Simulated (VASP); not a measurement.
# MgO in VASP: single point with PBE

Aim: the single point of MgO with PBE.

Everything below comes from runs of VASP 6.6.1. Logs are shortened: lines on timing, memory, paths and dates and some standing lists are left out, and cuts for length are marked.

## (1) The cell of the first run

The cell holds a slab with vacuum, 42 atoms: a = 12.761 Å, b = 4.254 Å, c = 18.381 Å, α = 90.00°, β = 90.00°, γ = 90.00°.

## (2) Single point, PBE

The input, INCAR:

```
SYSTEM = MgO
PREC     = Accurate       ! precision mode
ENCUT    = 520            ! plane-wave cutoff, eV
EDIFF    = 1E-6           ! SCF threshold, eV
ISMEAR   = 0              ! smearing method
SIGMA    = 0.05           ! smearing width, eV
LREAL    = Auto         
LASPH    = .True.         ! aspherical terms in the spheres
NELM     = 80             ! most SCF steps
ALGO     = Normal         ! electronic algorithm
ISIF     = 2              ! what is computed and relaxed
LWAVE    = .False.        ! write WAVECAR
LCHARG   = .True.         ! write CHGCAR
LDIPOL   = .True.       
IDIPOL   = 3            
DIPOL    = 0.5 0.5 0.231
GGA      = PE             ! functional
LELF     = .True.         ! ELF
LVHAR    = .True.       
LVACPOTAV= .True.       
NBANDS   = 111            ! bands
LUSENCCL = .False.
```

The input, KPOINTS:

```
Automatic mesh
0
Gamma
  2 6 1
  0 0 0
```

The input, POSCAR:

```
MgO
1.0
   12.7611135581      0.0000000000      0.0000000000
    0.0000000000      4.2537045194      0.0000000000
    0.0000000000      0.0000000000     18.3805567790
Mg O
21 21
Direct
    0.0000000000      0.0000000000      0.0816079740
   -0.0005062667      0.5000000000      0.1985859173
    0.1666666667      0.0000000000      0.2004077986
    0.1666666667      0.5000000000      0.0816079740
    0.3333333333      0.0000000000      0.0816079740
    0.3338396000      0.5000000000      0.1985859173
    0.4995256153      0.0000000000      0.1965571589
    0.5000000000      0.5000000000      0.0816079740
    0.6666666667      0.0000000000      0.0816079740
    0.6666666667      0.5000000000      0.1950898169
    0.8338077180      0.0000000000      0.1965571589
    0.8333333333      0.5000000000      0.0816079740
   -0.0107015911      0.0000000000      0.3215979814
    0.1666666667      0.5000000000      0.3138576508
    0.3440349245      0.0000000000      0.3215979814
    0.5072115991      0.5000000000      0.3078864998
    0.6666666667      0.0000000000      0.3090828180
    0.8261217342      0.5000000000      0.3078864998
    0.0131681180      0.5000000000      0.4312912294
    0.1666666667      0.0000000000      0.4277614195
    0.3201652153      0.5000000000      0.4312912294
    0.1666666667      0.0000000000      0.0816079740
    0.1666666667      0.5000000000      0.2000068010
   -0.0003952629      0.0000000000      0.1991347748
    0.0000000000      0.5000000000      0.0816079740
    0.5000000000      0.0000000000      0.0816079740
    0.4997890992      0.5000000000      0.1958421470
    0.3337285962      0.0000000000      0.1991347748
    0.3333333333      0.5000000000      0.0816079740
    0.8333333333      0.0000000000      0.0816079740
    0.8335442341      0.5000000000      0.1958421470
    0.6666666667      0.0000000000      0.1948221681
    0.6666666667      0.5000000000      0.0816079740
    0.1666666667      0.0000000000      0.3139126093
   -0.0093325481      0.5000000000      0.3196815739
    0.5063640019      0.0000000000      0.3108685730
    0.3426658815      0.5000000000      0.3196815739
    0.8269693315      0.0000000000      0.3108685730
    0.6666666667      0.5000000000      0.3117063940
    0.1666666667      0.5000000000      0.4294683085
    0.0082310055      0.0000000000      0.4350503688
    0.3251023278      0.0000000000      0.4350503688
```

Potentials or basis: VASP PAW PBE potentials, release 64 (Mg, O).

Run with:

```
cat potpaw_PBE.64/Mg/POTCAR potpaw_PBE.64/O/POTCAR > POTCAR
mpirun -np 1 vasp_std > vasp.out
```

OUTCAR:

```text
SYSTEM = MgO
   PREC = Accurate
   ENCUT = 520
   EDIFF = 1E-6
   ISMEAR = 0
   LREAL = Auto
   LASPH = .True.
   NELM = 80
   ISIF = 2
   GGA = PE

 ion  position               nearest neighbor table
   1  0.000  0.000  0.082-  25 2.13  25 2.13  30 2.13  22 2.13  24 2.16  11 2.99  12 3.01   4 3.01
                            12 3.01   4 3.01   2 3.02   2 3.02   3 3.05
   2  0.999  0.500  0.199-  31 2.12  24 2.13  24 2.13  23 2.13  25 2.15  35 2.23  18 2.99  11 3.00
                            11 3.00  14 3.01   3 3.01   3 3.01  12 3.02   1 3.02   1 3.02   4 3.03
   3  0.167  0.000  0.200-  34 2.09  23 2.13  23 2.13  28 2.13  24 2.13  22 2.18  14 2.98  14 2.98
                             6 3.01   6 3.01   2 3.01   2 3.01   5 3.05   4 3.05   4 3.05   1 3.05
   4  0.167  0.500  0.082-  29 2.13  22 2.13  22 2.13  25 2.13  23 2.18   5 3.01   5 3.01   1 3.01
                             1 3.01   6 3.03   2 3.03   3 3.05   3 3.05
   5  0.333  0.000  0.082-  22 2.13  29 2.13  29 2.13  26 2.13  28 2.16   7 2.99   4 3.01   4 3.01
                             8 3.01   8 3.01   6 3.02   6 3.02   3 3.05
   6  0.334  0.500  0.199-  27 2.12  28 2.13  28 2.13  23 2.13  29 2.15  37 2.23  16 2.99   7 3.00
                             7 3.00  14 3.01   3 3.01   3 3.01   8 3.02   5 3.02   5 3.02   4 3.03
   7  0.500  0.000  0.197-  36 2.10  26 2.11  28 2.12  27 2.13  27 2.13  32 2.13  16 2.95  16 2.95
                            17 2.97   5 2.99   8 3.00   8 3.00   6 3.00   6 3.00   9 3.00  10 3.01
   8  0.500  0.500  0.082-  27 2.10  26 2.13  26 2.13  33 2.13  29 2.13  10 2.98   7 3.00   7 3.00
                             5 3.01   9 3.01   9 3.01   5 3.01   6 3.02
   9  0.667  0.000  0.082-  32 2.08  30 2.13  33 2.13  33 2.13  26 2.13  10 2.98  10 2.98  11 3.00
                             7 3.00  12 3.01  12 3.01   8 3.01   8 3.01
  10  0.667  0.500  0.195-  33 2.09  32 2.13  32 2.13  31 2.13  27 2.13  39 2.14  18 2.90  16 2.90
                            12 2.98   9 2.98   9 2.98   8 2.98  17 2.99  17 2.99  11 3.01  11 3.01
  11  0.834  0.000  0.197-  38 2.10  30 2.11  24 2.12  31 2.13  31 2.13  32 2.13  18 2.95  18 2.95
                            17 2.97   1 2.99  12 3.00  12 3.00   2 3.00   2 3.00   9 3.00  10 3.01
  12  0.833  0.500  0.082-  31 2.10  33 2.13  30 2.13  30 2.13  25 2.13  10 2.98  11 3.00  11 3.00
                             9 3.01   9 3.01   1 3.01   1 3.01   2 3.02
  13  0.989  0.000  0.322-  38 2.08  41 2.10  35 2.13  35 2.13  24 2.25  34 2.27  19 2.95  19 2.95
                            18 2.99  18 2.99  20 2.99  11 3.04   2 3.11   2 3.11  14 3.11  14 3.11
  14  0.167  0.500  0.314-  23 2.09  40 2.12  34 2.13  34 2.13  37 2.25  35 2.25  21 2.91  19 2.91
                             3 2.98   3 2.98  20 2.98  20 2.98   6 3.01   2 3.01  15 3.11  15 3.11
  15  0.344  0.000  0.322-  36 2.08  42 2.10  37 2.13  37 2.13  28 2.25  34 2.27  21 2.95  21 2.95
                            16 2.99  16 2.99  20 2.99   7 3.04   6 3.11   6 3.11  14 3.11  14 3.11
  16  0.507  0.500  0.308-  39 2.04  27 2.06  37 2.11  36 2.13  36 2.13  10 2.90  17 2.94  17 2.94
                             7 2.95   7 2.95  15 2.99  15 2.99   6 2.99  21 3.29
  17  0.667  0.000  0.309-  36 2.05  38 2.05  32 2.10  39 2.13  39 2.13  18 2.94  18 2.94  16 2.94
                            16 2.94  11 2.97   7 2.97  10 2.99  10 2.99
  18  0.826  0.500  0.308-  39 2.04  31 2.06  35 2.11  38 2.13  38 2.13  10 2.90  17 2.94  17 2.94
                            11 2.95  11 2.95  13 2.99  13 2.99   2 2.99  19 3.29
  19  0.013  0.500  0.431-  40 1.96  35 2.07  41 2.13  41 2.13  20 2.89  20 2.89  14 2.91  13 2.95
                            13 2.95  18 3.29
[... 260 lines left out ...]
 Gauss-broadening in eV      SIGMA  =   0.05
  energy-cutoff  :      520.00
  volume of cell :      997.73
 maximum number of plane-waves:     26940
 NGX is ok and might be reduce to    96

 dipolmoment           0.000000      0.000000     -0.000903 electrons x Angstroem

 number of electron     167.9999923 magnetization

 dipolmoment           0.000000      0.000000      0.157423 electrons x Angstroem

 Free energy of the ion-electron system (eV)
  ---------------------------------------------------
  ext. energy  EPLUGINS =         0.00000000
  ---------------------------------------------------
  free energy    TOTEN  =      -242.10445615 eV

  energy without entropy =     -242.10445615  energy(sigma->0) =     -242.10445615

 E-fermi :  -1.4700     XC(G=0):  -5.3172

 val. band max:       -1.7153478519   @ k =   0.0000   0.5000   0.0000
 cond. band min:       1.3433837076   @ k =   0.0000   0.0000   0.0000
 fundamental gap:      3.0587315595
 Fermi energy:        -1.4700084277

 k-point     1 :       0.0000    0.0000    0.0000
  band No.  band energies     occupation
      1     -18.6114      2.00000
      2     -18.3220      2.00000
      3     -18.3044      2.00000
      4     -18.0976      2.00000
      5     -17.9288      2.00000
      6     -17.8047      2.00000
[... 781 lines left out ...]
     95       4.5820      0.00000
     96       4.7343      0.00000
 [bands above 96 left out]

------------------------ aborting loop because EDIFF is reached ----------------------------------------

  FORCE on cell =-STRESS in cart. coord.  units (eV):
  Direction    XX          YY          ZZ          XY          YZ          ZX
  --------------------------------------------------------------------------------------
  -------------------------------------------------------------------------------------
  Total      -14.7366025    -28.4811940     -1.1856153      0.0000000      0.0000000      0.0000000
  in kB      -23.6642856    -45.7355831     -1.9038810      0.0000000      0.0000000      0.0000000
  external PRESSURE =     -23.7679166 kB  Pullay stress =       0.0000000 kB

 VOLUME and BASIS-vectors are now :
 -----------------------------------------------------------------------------
  energy-cutoff  :      520.00
  volume of cell :      997.73
      direct lattice vectors                 reciprocal lattice vectors
    12.761113558  0.000000000  0.000000000     0.078363067  0.000000000  0.000000000
     0.000000000  4.253704519  0.000000000     0.000000000  0.235089202  0.000000000
     0.000000000  0.000000000 18.380556779     0.000000000  0.000000000  0.054405316

 POSITION                                       TOTAL-FORCE (eV/Angst)
 -----------------------------------------------------------------------------------
      0.00000      0.00000      1.50000         0.044367      0.000000      0.560089
     12.75465      2.12685      3.65012        -0.002192      0.000000     -0.000271
      2.12685      0.00000      3.68361        -0.000000      0.000000     -0.009569
      2.12685      2.12685      1.50000        -0.000000      0.000000      0.541282
      4.25370      0.00000      1.50000        -0.044367      0.000000      0.560089
      4.26017      2.12685      3.65012         0.002192      0.000000     -0.000271
[... 34 lines left out ...]
      0.10504      0.00000      7.99647        -0.001732      0.000000      0.006713
      4.14867      0.00000      7.99647         0.001732      0.000000      0.006713
 -----------------------------------------------------------------------------------
    total drift:                               -0.000008     -0.000000     -0.019500

  FREE ENERGIE OF THE ION-ELECTRON SYSTEM (eV)
  ---------------------------------------------------
  free  energy   TOTEN  =      -242.1044561510 eV

  energy  without entropy=     -242.1044561510  energy(sigma->0) =     -242.10445615

 vacuum level on the upper side and lower side of the slab         3.541         3.015
```

Run time: 5.2 min. Hardware: 1 × NVIDIA H100 80GB with 1 thread of AMD EPYC 7R13 (Zen 3), shared host; peak memory 1.9 GiB.

Results:

| Item | Value |
| --- | --- |
| Free energy | -242.1045 eV |
| Largest force | 0.598 eV/Å |
| Band gap on the k mesh | 3.06 eV (least direct gap 3.06 eV) |

Forces in eV/Å, atoms in the order of the input:
```
Mg   0.044  0.000  0.560
Mg  -0.002  0.000  0.000
Mg   0.000  0.000 -0.010
Mg   0.000  0.000  0.541
Mg  -0.044  0.000  0.560
Mg   0.002  0.000  0.000
Mg  -0.001  0.000 -0.005
Mg  -0.040  0.000  0.374
Mg   0.000  0.000  0.358
Mg   0.000  0.000 -0.007
Mg   0.001  0.000 -0.005
Mg   0.040  0.000  0.374
Mg   0.009  0.000 -0.009
Mg   0.000  0.000  0.017
Mg  -0.009  0.000 -0.009
Mg  -0.006  0.000 -0.021
Mg   0.000  0.000 -0.027
Mg   0.006  0.000 -0.021
Mg   0.024  0.000 -0.032
Mg   0.000  0.000 -0.011
Mg  -0.024  0.000 -0.032
O    0.000  0.000 -0.291
O    0.000  0.000  0.012
O   -0.006  0.000  0.006
O    0.069  0.000 -0.346
O   -0.060  0.000 -0.529
O    0.001  0.000 -0.006
O    0.006  0.000  0.006
O   -0.069  0.000 -0.346
O    0.060  0.000 -0.529
O   -0.001  0.000 -0.006
O    0.000  0.000 -0.001
O    0.000  0.000 -0.598
O    0.000  0.000 -0.003
O   -0.008  0.000  0.003
O    0.003  0.000  0.004
O    0.008  0.000  0.003
O   -0.003  0.000  0.004
O    0.000  0.000  0.010
O    0.000  0.000 -0.004
O   -0.002  0.000  0.007
O    0.002  0.000  0.007
```
